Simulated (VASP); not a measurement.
Input of a VASP 6.6.1 run:

The input INCAR:

```
PREC = Accurate ; ENCUT = 520
EDIFF = 1E-7 ; ISMEAR = 1
SIGMA = 0.1 ; LREAL = F
LASPH = T ; NELM = 80
ALGO = Fast ; ISIF = 2
LWAVE = F ; LCHARG = T
LNONCOLLINEAR = T ; MAGMOM = 0 0 0
LORBIT = 11 ; LSORBIT = T
GGA_COMPAT = F ; LMAXMIX = 6
GGA = ML ; LUSE_VDW = T
AGGAC = 0.0 ; ZAB_VDW = -1.8867
LVHAR = T
```

File KPOINTS:

```
regular mesh
0
Gamma
  8 8 8
```

Contents of POSCAR:

```
Pa
1.0
   -1.9488140000      1.8970040000      1.5738600000
    1.9780510000     -1.9803740000      1.7103580000
    1.9455040000      1.9770640000     -1.6749190000
Pa
1
Direct
   -0.0298700000     -0.0350100000     -0.0315840000
```

Potentials or basis: VASP PAW PBE potentials, release 64 (Pa).

Run with:

```bash
$ cat potpaw_PBE.64/Pa/POTCAR > POTCAR
$ mpirun -np 1 vasp_ncl > vasp.out
```

Problem. Estimate the pressure.

Solution. 12.6 GPa.

Stress tensor (GPa, compression positive):
```
13.85  0.12 -0.77
 0.12 12.28  1.61
-0.77  1.61 11.82
```

Caveat: the cell differs from its parent crystal (the cell strained at random); the cell stands under pressure; the PAW data sets were made with another functional, which shifts forces and pressure a little.

The VASP run behind this took 13 min on one MPI rank of Intel Xeon Platinum 8488C (Sapphire Rapids). The host was shared with other jobs.
